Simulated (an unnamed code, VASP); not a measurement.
One calculation of Bi, two programs

```
Bi
1.0
     2.26726    1.30900    4.11667
    -2.26726    1.30900    4.11667
     0.00000   -2.61800    4.11667
Bi
2
Cartesian
  0.0000 0.0000 2.8616
  0.0000 0.0000 9.4884
```

Alike in both runs: task single point; functional r2SCAN; k mesh 9 × 9 × 9; occupations fermi-dirac, width 0.6 eV; no spin polarisation.

|  | VASP | unnamed code |
| --- | --- | --- |
| version | VASP 6.6.1 | unnamed code |
| potentials or method | VASP PAW PBE potentials, release 64 (Bi_d) | plane waves (500 eV) with PAW, scalar-relativistic |
| plane-wave cutoff (eV) | 520 | 500 |
| valence electrons in the cell | 30 | 30 |

|  | VASP | unnamed code | unnamed code less VASP |
| --- | --- | --- | --- |
| pressure (GPa) | 1.2 | 1.3 | +0.04 |
| traceless stress, the component that is largest in VASP (GPa) | -0.33 | -0.32 | +0.005 |

VASP's potentials were made for PBE, not for r2SCAN.

Spin-orbit coupling is off throughout.

Time and hardware:

|  | VASP | unnamed code |
| --- | --- | --- |
| wall time | not given | 11 s |
| run on | 1 core | 2 threads |
| processor | Intel Xeon Platinum 8488C (Sapphire Rapids) | Arm Neoverse V1 |
| launch command | `mpirun -np 1 vasp_std > vasp.out` | `dft run input.yaml --threads 2 --pin off --max-ram 5120MiB --backend cpu --events-out ev --progress --plain --runs-dir out` |

Each time is that of a single run on a host shared with other jobs, which can slow it. A run may also have computed things that aren't shown. The unnamed code was a development build.
